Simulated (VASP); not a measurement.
# SiC (F-43m) in VASP: notebook

SiC is run at these levels: PBEsol; tasks: single point.

All numbers are computed with VASP 6.6.1; they aren't measurements. Logs are shortened: lines on timing, memory, paths and dates and some standing lists are left out, and cuts for length are marked.

**Experimental background.**

“Insight into the structural, elastic and electronic properties of a new orthorhombic 6O-SiC polytype”, 2020, pmc:7200658 quotes, for a bulk crystal of SiC: band gap 2.4 eV (indirect).

How close the calculation comes is told below.

### 1 The cell of the first run

It takes space group F-43m (No. 216, cubic). Conventional cell: a = 4.357 Å, b = 4.357 Å, c = 4.357 Å, α = 90.00°, β = 90.00°, γ = 90.00°. Si (site symmetry -43m) has 4 C at 1.89 Å within 2.5 Å. Within 2.5 Å of C (site symmetry -43m) lie 4 Si at 1.89 Å.

### 2 Single point, PBEsol

The input, INCAR:

```
SYSTEM = SiC
PREC = Accurate
ENCUT = 600
EDIFF = 1E-6
ISMEAR = 0
SIGMA = 0.02
LREAL = .FALSE.
LASPH = .TRUE.
NELM = 120
ALGO = Normal
ISIF = 2
LWAVE = .FALSE.
LCHARG = .FALSE.
GGA = PS
NBANDS = 11
GGA_COMPAT = .FALSE.
```

The input, KPOINTS:

```
regular mesh
0
G
  10 10 10
  0 0 0
```

The input, POSCAR:

```
SiC
1.0
    0.0000000000      2.1784203317      2.1784203317
    2.1784203317      0.0000000000      2.1784203317
    2.1784203317      2.1784203317      0.0000000000
Si C
1 1
Direct
    0.0000000000      0.0000000000      0.0000000000
    0.2500000000      0.2500000000      0.2500000000
```

Potentials or basis: VASP PAW PBE potentials, release 64 (Si, C).

The run is started by

```bash
$ cat potpaw_PBE.64/Si/POTCAR potpaw_PBE.64/C/POTCAR > POTCAR
$ mpirun -np 1 vasp_std > vasp.out
```

OUTCAR:

```text
SYSTEM = SiC
   PREC = Accurate
   ENCUT = 600
   EDIFF = 1E-6
   ISMEAR = 0
   LREAL = .FALSE.
   LASPH = .TRUE.
   NELM = 120
   ISIF = 2
   GGA = PS

 ion  position               nearest neighbor table
   1  0.000  0.000  0.000-   2 1.89   2 1.89   2 1.89   2 1.89
   2  0.250  0.250  0.250-   1 1.89   1 1.89   1 1.89   1 1.89

  LATTYP: Found a face centered cubic cell.
 ALAT       =     4.3568406634

  Lattice vectors:

 A1 = (   0.0000000000,   2.1784203317,   2.1784203317)
 A2 = (   2.1784203317,   0.0000000000,   2.1784203317)
 A3 = (   2.1784203317,   2.1784203317,   0.0000000000)

Analysis of symmetry for initial positions (statically):
=====================================================================
 Subroutine PRICEL returns:
 Original cell was already a primitive cell.

 Routine SETGRP: Setting up the symmetry group for a
 face centered cubic supercell.

 Subroutine GETGRP returns: Found 24 space group operations
 (whereof 24 operations were pure point group operations)
 out of a pool of 48 trial point group operations.

The static configuration has the point symmetry T_d .

Analysis of symmetry for dynamics (positions and initial velocities):
=====================================================================
 Subroutine PRICEL returns:
 Original cell was already a primitive cell.

 Routine SETGRP: Setting up the symmetry group for a
 face centered cubic supercell.

 Subroutine GETGRP returns: Found 24 space group operations
 (whereof 24 operations were pure point group operations)
 out of a pool of 48 trial point group operations.

The dynamic configuration has the point symmetry T_d .

 Subroutine INISYM returns: Found 24 space group operations
 (whereof 24 operations are pure point group operations),
 and found     1 'primitive' translations

----------------------------------------------------------------------------------------

                                     Primitive cell

  volume of cell :      20.6755

  direct lattice vectors                    reciprocal lattice vectors
     0.000000000  2.178420332  2.178420332    -0.229524116  0.229524116  0.229524116
     2.178420332  0.000000000  2.178420332     0.229524116 -0.229524116  0.229524116
     2.178420332  2.178420332  0.000000000     0.229524116  0.229524116 -0.229524116

  length of vectors
     3.080751578  3.080751578  3.080751578     0.397547430  0.397547430  0.397547430

  position of ions in fractional coordinates (direct lattice)
     0.000000000  0.000000000  0.000000000
     0.250000000  0.250000000  0.250000000

  ion indices of the primitive-cell ions
   primitive index   ion index
                 1           1
[... 79 lines left out ...]
   ISIF   =      2    stress and relaxation
   ISYM   =      2    0-nonsym 1-usesym 2-fastsym
   POTIM  = 0.5000    time-step for ionic-motion
   TEBEG  =    0.0;   TEEND  =   0.0 temperature during run
   PSTRESS=    0.0 pullay stress
   NELECT =       8.0000    total number of electrons
   NUPDOWN=      -1.0000    fix difference up-down
   EMIN   =  10.00;   EMAX   =-10.00  energy-range for DOS
   EFERMI =   0.00;   METHOD = LEGACY
   ISMEAR =     0;   SIGMA  =   0.02  broadening in eV -4-tet -1-fermi 0-gaus
   EFERMI_NEDOS =   21; number of points for ismear=-14 and -15
   IALGO  =     38    algorithm
   IMIX   =      4    mixing-type and parameters
     AMIX     =   0.40;   BMIX     =  1.00
     AMIX_MAG =   1.60;   BMIX_MAG =  1.00
  volume/ion in A,a.u.               =      10.34        69.76
  Fermi-wavevector in a.u.,A,eV,Ry     =   1.192943  2.254336 19.362639  1.423114
  Thomas-Fermi vector in A             =   2.328970
   LORBIT       =      0    0 simple, 1 ext, 2 COOP (PROOUT), +10 PAW based schemes
   GGA     = PS    functional components
   LHFCALC =     F    Hartree Fock is set to
   AEXX    =    0.0000 exact exchange contribution
   IVDW    =     0    specifies the selected vdW correction
   LEPSILON=     F    determine dielectric tensor
   LRPA    =     F    only Hartree local field effects (RPA)
 non-spin polarized calculation
 Gauss-broadening in eV      SIGMA  =   0.02
  energy-cutoff  :      600.00
  volume of cell :       20.68
 maximum number of plane-waves:       701
 NGX is ok and might be reduce to    28

 number of electron       8.0000000 magnetization

 Free energy of the ion-electron system (eV)
  ---------------------------------------------------
  ext. energy  EPLUGINS =         0.00000000
  ---------------------------------------------------
  free energy    TOTEN  =       -15.91608828 eV

  energy without entropy =      -15.91608828  energy(sigma->0) =      -15.91608828

 E-fermi :   8.1882     XC(G=0): -11.5083

 val. band max:        8.0648829858   @ k =   0.0000   0.0000   0.0000
 cond. band min:       9.2983571950   @ k =   0.5000   0.5000   0.0000
 fundamental gap:      1.2334742091
 Fermi energy:         8.1882018464

 k-point     1 :       0.0000    0.0000    0.0000
  band No.  band energies     occupation
      1      -7.3654      2.00000
      2       8.0649      2.00000
      3       8.0649      2.00000
      4       8.0649      2.00000
      5      14.2610      0.00000
      6      15.3135      0.00000
      7      15.3135      0.00000
      8      15.3135      0.00000
      9      22.5266      0.00000
     10      22.5266      0.00000
     11      24.3402      0.00000
[... 309 lines left out ...]
 k-point    24 :       0.4000    0.3000    0.0000
  band No.  band energies     occupation
      1      -4.2037      2.00000
      2       2.4779      2.00000
      3       4.8794      2.00000
      4       5.4175      2.00000
      5      10.8223      0.00000
      6      13.5804      0.00000
      7      19.6265      0.00000
      8      19.9352      0.00000
      9      21.7512      0.00000
     10      26.0865      0.00000
     11      29.2459      0.00000

 [... further k-points ...]
[... 5 lines left out ...]
  --------------------------------------------------------------------------------------
  -------------------------------------------------------------------------------------
  Total        0.0284202      0.0284202      0.0284202      0.0000000     -0.0000000     -0.0000000
  in kB        2.2023338      2.2023338      2.2023338      0.0000000     -0.0000000     -0.0000000
  external PRESSURE =       2.2023338 kB  Pullay stress =       0.0000000 kB

 VOLUME and BASIS-vectors are now :
 -----------------------------------------------------------------------------
  energy-cutoff  :      600.00
  volume of cell :       20.68
      direct lattice vectors                 reciprocal lattice vectors
     0.000000000  2.178420332  2.178420332    -0.229524116  0.229524116  0.229524116
     2.178420332  0.000000000  2.178420332     0.229524116 -0.229524116  0.229524116
     2.178420332  2.178420332  0.000000000     0.229524116  0.229524116 -0.229524116

 POSITION                                       TOTAL-FORCE (eV/Angst)
 -----------------------------------------------------------------------------------
      0.00000      0.00000      0.00000         0.000000      0.000000      0.000000
      1.08921      1.08921      1.08921        -0.000000     -0.000000     -0.000000
 -----------------------------------------------------------------------------------
    total drift:                               -0.000000     -0.000000     -0.000000

  FREE ENERGIE OF THE ION-ELECTRON SYSTEM (eV)
  ---------------------------------------------------
  free  energy   TOTEN  =       -15.9160882776 eV

  energy  without entropy=      -15.9160882776  energy(sigma->0) =      -15.91608828
```

stdout:

```text
POSCAR found type information on POSCAR SiC
 POSCAR found :  2 types and       2 ions
 scaLAPACK will be used
 -----------------------------------------------------------------------------
|                                                                             |
|                                                                             |
|     You enforced a specific xc type in the INCAR file but a different       |
|     I HOPE YOU KNOW WHAT YOU ARE DOING!                                     |
|                                                                             |
 -----------------------------------------------------------------------------

 LDA part: xc-table for (Slater+PW92), standard interpolation
 POSCAR, INCAR and KPOINTS ok, starting setup
 FFT: planning ... GRIDC
 FFT: planning ... GRID_SOFT
 FFT: planning ... GRID
 WAVECAR not read
 entering main loop
```

Wall time 13 s (1 thread of Intel Xeon Platinum 8259CL at 2.50GHz (Skylake/Cascade Lake), shared host); peak memory 0.15 GiB.

Results:

```yaml
Free_energy: -15.9161 eV
Pressure: 0.2 GPa
Band_gap_on_the_k_mesh: 1.23 eV (least direct gap 4.44 eV)
```

Levels at points of the mesh, in eV from the valence-band top:
| k point | band 1 | band 2 | band 3 | band 4 | band 5 | band 6 | band 7 | band 8 | band 9 |
| --- | --- | --- | --- | --- | --- | --- | --- | --- | --- |
| (0.00, 0.00, 0.00) | -15.43 | 0.00 | 0.00 | 0.00 | 6.20 | 7.25 | 7.25 | 7.25 | 14.46 |
| (0.50, 0.00, 0.00) | -11.82 | -8.60 | -1.06 | -1.06 | 5.38 | 7.14 | 7.14 | 9.92 | 16.02 |
| (0.50, 0.50, 0.00) | -10.36 | -7.84 | -3.21 | -3.21 | 1.23 | 4.20 | 13.96 | 13.96 | 14.69 |

Caveat: the PAW data sets were made with another functional, which shifts forces and pressure a little.

### 3 Single point, PBEsol (10.03 Å³/atom)

This run uses another cell than the first one, of 10.03 Å³/atom.

The input, INCAR:

```
  PREC = Accurate
  ENCUT = 600
  EDIFF = 1E-6
  ISMEAR = 0
  SIGMA = 0.02
  LREAL = False
  LASPH = True
  NELM = 120
  ALGO = Normal
  ISIF = 2
  LWAVE = False
  LCHARG = False
  GGA = PS
  NBANDS = 11
  GGA_COMPAT = False
```

The input, KPOINTS:

```
regular mesh
0
Gamma
  10 10 10
```

The input, POSCAR:

```
SiC
1.0
    0.0000000000      2.1564145814      2.1564145814
    2.1564145814      0.0000000000      2.1564145814
    2.1564145814      2.1564145814      0.0000000000
Si C
1 1
Direct
    0.0000000000      0.0000000000      0.0000000000
    0.2500000000      0.2500000000      0.2500000000
```

Potentials or basis: VASP PAW PBE potentials, release 64 (Si, C).

The run is started by

```bash
$ cat potpaw_PBE.64/Si/POTCAR potpaw_PBE.64/C/POTCAR > POTCAR
$ mpirun -np 1 vasp_std > vasp.out
```

Wall time 6.1 s (1 thread of Intel Xeon Platinum 8259CL at 2.50GHz (Skylake/Cascade Lake), shared host); peak memory 0.14 GiB.

Results (log left out):

| Quantity | Value |
| --- | --- |
| Free energy | -15.9011 eV |
| Pressure | 7.4 GPa |
| Band gap on the k mesh | 1.21 eV (least direct gap 4.48 eV) |

Levels at points of the mesh, in eV from the valence-band top:
```tsv
k point	band 1	band 2	band 3	band 4	band 5	band 6	band 7	band 8
(0.00, 0.00, 0.00)	-15.67	0.00	0.00	0.00	6.55	7.46	7.46	7.46
(0.50, 0.00, 0.00)	-11.95	-8.77	-1.06	-1.06	5.66	7.27	7.27	10.09
(0.50, 0.50, 0.00)	-10.45	-7.94	-3.27	-3.27	1.21	4.31	14.32	14.32
```

Caveat: the cell stands under pressure; the PAW data sets were made with another functional, which shifts forces and pressure a little. Expect the measured gap to be larger: semilocal functionals such as PBEsol lack the derivative discontinuity.

### 4 Single point, PBEsol (10.13 Å³/atom)

This run uses another cell than the first one, of 10.13 Å³/atom.

The input, INCAR:

```
SYSTEM = SiC
PREC = Accurate
ENCUT = 600
EDIFF = 1E-6
ISMEAR = 0
SIGMA = 0.01
LREAL = .False.
LASPH = .True.
NELM = 120
ALGO = Normal
ISIF = 2
LWAVE = .False.
LCHARG = .False.
GGA = PS
NBANDS = 11
GGA_COMPAT = .False.
```

The input, KPOINTS:

```
Automatic mesh
0
Gamma
  10 10 10
  0 0 0
```

The input, POSCAR:

```
SiC
1.0
    0.0000000000      2.1637996205      2.1637996205
    2.1637996205      0.0000000000      2.1637996205
    2.1637996205      2.1637996205      0.0000000000
Si C
1 1
Direct
    0.0000000000      0.0000000000      0.0000000000
    0.2500000000      0.2500000000      0.2500000000
```

Potentials or basis: VASP PAW PBE potentials, release 64 (Si, C).

The run is started by

```bash
$ cat potpaw_PBE.64/Si/POTCAR potpaw_PBE.64/C/POTCAR > POTCAR
$ mpirun -np 1 vasp_std > vasp.out
```

OUTCAR:

```text
SYSTEM = SiC
   PREC = Accurate
   ENCUT = 600
   EDIFF = 1E-6
   ISMEAR = 0
   LREAL = .False.
   LASPH = .True.
   NELM = 120
   ISIF = 2
   GGA = PS

 ion  position               nearest neighbor table
   1  0.000  0.000  0.000-   2 1.87   2 1.87   2 1.87   2 1.87
   2  0.250  0.250  0.250-   1 1.87   1 1.87   1 1.87   1 1.87

  LATTYP: Found a face centered cubic cell.
 ALAT       =     4.3275992410

  Lattice vectors:

 A1 = (   0.0000000000,   2.1637996205,   2.1637996205)
 A2 = (   2.1637996205,   0.0000000000,   2.1637996205)
 A3 = (   2.1637996205,   2.1637996205,   0.0000000000)

Analysis of symmetry for initial positions (statically):
=====================================================================
 Subroutine PRICEL returns:
 Original cell was already a primitive cell.

 Routine SETGRP: Setting up the symmetry group for a
 face centered cubic supercell.

 Subroutine GETGRP returns: Found 24 space group operations
 (whereof 24 operations were pure point group operations)
 out of a pool of 48 trial point group operations.

The static configuration has the point symmetry T_d .

Analysis of symmetry for dynamics (positions and initial velocities):
=====================================================================
 Subroutine PRICEL returns:
 Original cell was already a primitive cell.

 Routine SETGRP: Setting up the symmetry group for a
 face centered cubic supercell.

 Subroutine GETGRP returns: Found 24 space group operations
 (whereof 24 operations were pure point group operations)
 out of a pool of 48 trial point group operations.

The dynamic configuration has the point symmetry T_d .

 Subroutine INISYM returns: Found 24 space group operations
 (whereof 24 operations are pure point group operations),
 and found     1 'primitive' translations

----------------------------------------------------------------------------------------

                                     Primitive cell

  volume of cell :      20.2619

  direct lattice vectors                    reciprocal lattice vectors
[... 112 lines left out ...]
   GGA     = PS    functional components
   LHFCALC =     F    Hartree Fock is set to
   AEXX    =    0.0000 exact exchange contribution
   IVDW    =     0    specifies the selected vdW correction
   LEPSILON=     F    determine dielectric tensor
   LRPA    =     F    only Hartree local field effects (RPA)
 non-spin polarized calculation
 Gauss-broadening in eV      SIGMA  =   0.01
  energy-cutoff  :      600.00
  volume of cell :       20.26
 maximum number of plane-waves:       692
   NGX = 13   NGY = 13   NGZ = 13

 number of electron       8.0000000 magnetization

 Free energy of the ion-electron system (eV)
  ---------------------------------------------------
  ext. energy  EPLUGINS =         0.00000000
  ---------------------------------------------------
  free energy    TOTEN  =       -15.90919741 eV

  energy without entropy =      -15.90919741  energy(sigma->0) =      -15.90919741

 E-fermi :   8.3796     XC(G=0): -11.5955

 val. band max:        8.2936057027   @ k =   0.0000   0.0000   0.0000
 cond. band min:       9.5082817019   @ k =   0.5000   0.5000   0.0000
 fundamental gap:      1.2146759992
 Fermi energy:         8.3795838794

 k-point     1 :       0.0000    0.0000    0.0000
  band No.  band energies     occupation
      1      -7.2968      2.00000
      2       8.2936      2.00000
      3       8.2936      2.00000
      4       8.2936      2.00000
      5      14.7250      0.00000
      6      15.6827      0.00000
      7      15.6827      0.00000
      8      15.6827      0.00000
      9      22.8744      0.00000
     10      22.8744      0.00000
     11      24.8833      0.00000
[... 309 lines left out ...]
 k-point    24 :       0.4000    0.3000    0.0000
  band No.  band energies     occupation
      1      -4.0814      2.00000
      2       2.6833      2.00000
      3       5.0676      2.00000
      4       5.6143      2.00000
      5      11.0658      0.00000
      6      13.8925      0.00000
      7      20.0738      0.00000
      8      20.3554      0.00000
      9      22.2197      0.00000
     10      26.5030      0.00000
     11      29.7844      0.00000

 [... further k-points ...]
[... 5 lines left out ...]
  --------------------------------------------------------------------------------------
  -------------------------------------------------------------------------------------
  Total        0.6182683      0.6182683      0.6182683     -0.0000000      0.0000000      0.0000000
  in kB       48.8884683     48.8884683     48.8884683     -0.0000000      0.0000000      0.0000000
  external PRESSURE =      48.8884683 kB  Pullay stress =       0.0000000 kB

 VOLUME and BASIS-vectors are now :
 -----------------------------------------------------------------------------
  energy-cutoff  :      600.00
  volume of cell :       20.26
      direct lattice vectors                 reciprocal lattice vectors
     0.000000000  2.163799620  2.163799620    -0.231075001  0.231075001  0.231075001
     2.163799620  0.000000000  2.163799620     0.231075001 -0.231075001  0.231075001
     2.163799620  2.163799620  0.000000000     0.231075001  0.231075001 -0.231075001

 POSITION                                       TOTAL-FORCE (eV/Angst)
 -----------------------------------------------------------------------------------
      0.00000      0.00000      0.00000         0.000000     -0.000000     -0.000000
      1.08190      1.08190      1.08190        -0.000000      0.000000      0.000000
 -----------------------------------------------------------------------------------
    total drift:                                0.000000      0.000000      0.000000

  FREE ENERGIE OF THE ION-ELECTRON SYSTEM (eV)
  ---------------------------------------------------
  free  energy   TOTEN  =       -15.9091974141 eV

  energy  without entropy=      -15.9091974141  energy(sigma->0) =      -15.90919741
```

stdout:

```text
POSCAR found type information on POSCAR SiC
 POSCAR found :  2 types and       2 ions
 scaLAPACK will be used
 -----------------------------------------------------------------------------
|                                                                             |
|                                                                             |
|     You enforced a specific xc type in the INCAR file but a different       |
|     I HOPE YOU KNOW WHAT YOU ARE DOING!                                     |
|                                                                             |
 -----------------------------------------------------------------------------

 LDA part: xc-table for (Slater+PW92), standard interpolation
 POSCAR, INCAR and KPOINTS ok, starting setup
 FFT: planning ... GRIDC
 FFT: planning ... GRID_SOFT
 FFT: planning ... GRID
 WAVECAR not read
 entering main loop
```

Run time: 6.8 s. Hardware: 1 thread of Intel Xeon Platinum 8259CL at 2.50GHz (Skylake/Cascade Lake), shared host; peak memory 0.13 GiB.

Results:

* Free energy: -15.9092 eV
* Pressure: 4.9 GPa
* Band gap on the k mesh: 1.21 eV (least direct gap 4.47 eV)

Caveat: the cell stands under pressure; the PAW data sets were made with another functional, which shifts forces and pressure a little.

### 5 The runs side by side

```csv
cell,smearing,gap on the mesh (eV),pressure (GPa)
"a = 3.081 Å, angles 60.0°, 2 atoms",gaussian 0.02 eV,1.23,0.2
"a = 3.050 Å, angles 60.0°, 2 atoms",gaussian 0.02 eV,1.21,7.4
"a = 3.060 Å, angles 60.0°, 2 atoms",gaussian 0.01 eV,1.21,4.9
```

Alike in all rows: task single point; level PBEsol; potentials or basis VASP PAW PBE potentials, release 64 (Si, C); no spin polarisation; k mesh 10 × 10 × 10; cutoff (eV) 600.

Caveats: the PAW data sets were made with another functional, which shifts forces and pressure a little; the cell stands under pressure (at least some runs).

Total energies depend on the potentials used, so only differences within one code and one set of settings carry meaning.

### 6 How close it comes

Step 2. Measured gap of SiC: 2.4 eV (indirect; quoted in “Insight into the structural, elastic and electronic properties of a new orthorhombic 6O-SiC polytype”, 2020, pmc:7200658). This calculation gives 1.23 eV (-1.17 eV). The value is that of PBEsol on a finite k mesh, which can miss the band edges, without temperature or zero-point motion. Semilocal functionals fall short of measured gaps as a rule.
